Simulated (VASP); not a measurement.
NiO: single point with LDA+U

NiO:

```
Ni O
1.0
     0.00000    2.10048    2.10048
     2.10048    0.00000    2.10048
     2.10048    2.10048    0.00000
Ni O
1 1
Direct
  0.00000 0.00000 0.00000
  0.50000 0.50000 0.50000
```

| Quantity | Value |
| --- | --- |
| Program | VASP 6.6.1 |
| Task | single point |
| Functional | LDA |
| Potentials or basis | VASP PAW LDA potentials, release 64 (Ni_sv_GW, O) |
| Cutoff | 700 eV |
| k mesh | 8 × 8 × 8 |
| Occupations | gaussian, width 0.15 eV |
| Spin | collinear spin, ferromagnetic start |
| Starting moments | [2.0, 0.0] μB |
| Hubbard terms | Ni d U = 6.2 eV |

```
Pressure                                              : -11.4 GPa
Band gap on the k mesh                                : 1.98 eV (least direct gap 2.88 eV)
Net moment                                            : 2.00 μB per cell
Site moments                                          : Ni +1.76; O +0.20 μB
Valence electrons inside the program's atomic spheres : Ni 16.12; O 4.99
```

Levels at points of the mesh, in eV from the valence-band top:
Spin up:
```tsv
k point	band 10	band 11	band 12	band 13	band 14	band 15	band 16	band 17
(0.00, 0.00, 0.00)	-4.60	-1.82	-1.82	-1.82	2.19	18.18	18.58	18.58
(0.50, 0.00, 0.00)	-4.06	-2.96	0.00	0.00	6.11	10.50	14.26	14.26
(0.50, 0.50, 0.00)	-3.77	-3.77	-3.19	-3.19	6.40	11.20	11.91	16.91
```
Spin down:
```tsv
k point	band 8	band 9	band 10	band 11	band 12	band 13	band 14	band 15
(0.00, 0.00, 0.00)	-3.39	-1.44	-1.44	-1.44	1.98	1.98	2.53	18.20
(0.50, 0.00, 0.00)	-3.88	-2.00	-2.00	-1.84	4.47	4.47	6.33	10.96
(0.50, 0.50, 0.00)	-2.83	-2.83	-2.46	-2.46	2.47	2.97	6.91	11.52
```

Eigenvalues of the final occupation matrices:
```csv
site,spin,trace,eigenvalues
site 1 d,1,4.75,0.94 0.94 0.94 0.97 0.97
site 1 d,2,3.01,0.11 0.11 0.93 0.93 0.93
```

It took 53 s on 1 thread of Intel(R) Xeon(R) Platinum 8259CL CPU @ 2.50GHz (Skylake/Cascade Lake) (shared host), peak memory 0.18 GiB.

Caveat: the cell stands under tension; a cell with one magnetic atom can't hold antiferromagnetic order, which such compounds often take. A k mesh can miss the band edges.
